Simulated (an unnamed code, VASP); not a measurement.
**One calculation of Hf4N, two programs**

Contents of INCAR:

```
SYSTEM = Hf4N
  PREC = Accurate
  ENCUT = 600
  EDIFF = 1E-7
  ISMEAR = 0
  SIGMA = 0.1
  LREAL = .False.
  LASPH = .True.
  NELM = 60
  ALGO = Normal
  ISIF = 3
  LWAVE = .False.
  LCHARG = .False.
  GGA = PE
  IBRION = 2
  NSW = 90
  EDIFFG = -0.04
```

KPOINTS

```
Automatic mesh
0
Gamma
  4 4 4
  0 0 0
```

Contents of POSCAR:

```
Hf4N
1.0
    0.0000000000      4.0485120700      4.9124127500
    2.7344746200      0.0000000000      4.9124127500
    2.7344746200      4.0485120700      0.0000000000
Hf N
4 1
Direct
    0.0000000000      0.5000000000      0.0000000000
    0.5000000000      0.0000000000      0.5000000000
    0.2235820800      0.7764179200      0.2235820800
    0.7764179200      0.2235820800      0.7764179200
    0.0000000000      0.0000000000      0.0000000000
```

Input for the unnamed code:

```yaml
crystal:
  lattice:
    - [0.0, 4.04851207, 4.91241275]
    - [2.73447462, 0.0, 4.91241275]
    - [2.73447462, 4.04851207, 0.0]
  atoms:
    - { symbol: Hf, position: [0.0, 0.5, 0.0] }
    - { symbol: Hf, position: [0.5, 0.0, 0.5] }
    - { symbol: Hf, position: [0.22358208, 0.77641792, 0.22358208] }
    - { symbol: Hf, position: [0.77641792, 0.22358208, 0.77641792] }
    - { symbol: "N", position: [0.0, 0.0, 0.0] }
basis:
  ecutwfc: 420
kpoints:
  mp_grid: { grid: [4, 4, 4] }
hamiltonian:
  xc: pbe
scf:
  occupations: { method: gaussian, width: 0.1 }
  lower_state_search: "off"
output:
  forces: true
  stress: true
  eigenvalues: true
relax:
  adjacent_minimum: "off"
  f_tol: 0.04
  max_steps: 70
  cell: { stress_tol: 0.4 }
```

Alike in both runs: task relaxation of cell and atoms; functional PBE; k mesh 4 × 4 × 4; occupations gaussian, width 0.1 eV; no spin polarisation.

```csv
,VASP,unnamed code
version,VASP 6.6.1,unnamed code
potentials or method,"VASP PAW PBE potentials, release 64 (Hf_pv, N), cutoff 600 eV","scalar-relativistic, plane waves, PAW"
valence electrons in the cell,45,109
```

VASP gave:

```
gap on the k mesh at the Fermi level, each at its own relaxed structure (eV) : none
relaxed volume (Å³/atom)                                                     : 18.48
relaxed cell length with the largest relative difference (Å)                 : 5.574
```

Q: Estimate the unnamed code's values.

A: gap on the k mesh at the Fermi level, each at its own relaxed structure (eV): none; relaxed volume (Å³/atom): 18.57; relaxed cell length with the largest relative difference (Å): 5.588.

A gap of «none» marks a metal or a gap that the smearing closes. VASP's potentials hold 45 valence electrons a cell and the unnamed code's 109, so a difference there can come from the potentials and not from the codes.

The k mesh is coarse, so the values compare programs but aren't converged. Spin-orbit coupling is off throughout. Noted on VASP's run: the volume moved by over 15 %.

How long it took:

|  | unnamed code | VASP |
| --- | --- | --- |
| wall time | 90 s | not given |
| run on | 1 thread | 1 core |
| processor | Intel Xeon Platinum 8488C (Sapphire Rapids) | Intel Xeon 6975P-C (Granite Rapids) |
| launch command | `dft run input.yaml --threads 1 --pin off --max-ram 2560MiB --backend cpu --events-out ev --progress --plain --runs-dir out` | `mpirun -np 1 vasp_std > vasp.out` |

Each time is that of a single run on a host shared with other jobs, which can slow it. The unnamed code's time covers its whole relaxation, of 13 steps. The unnamed code was a development build.
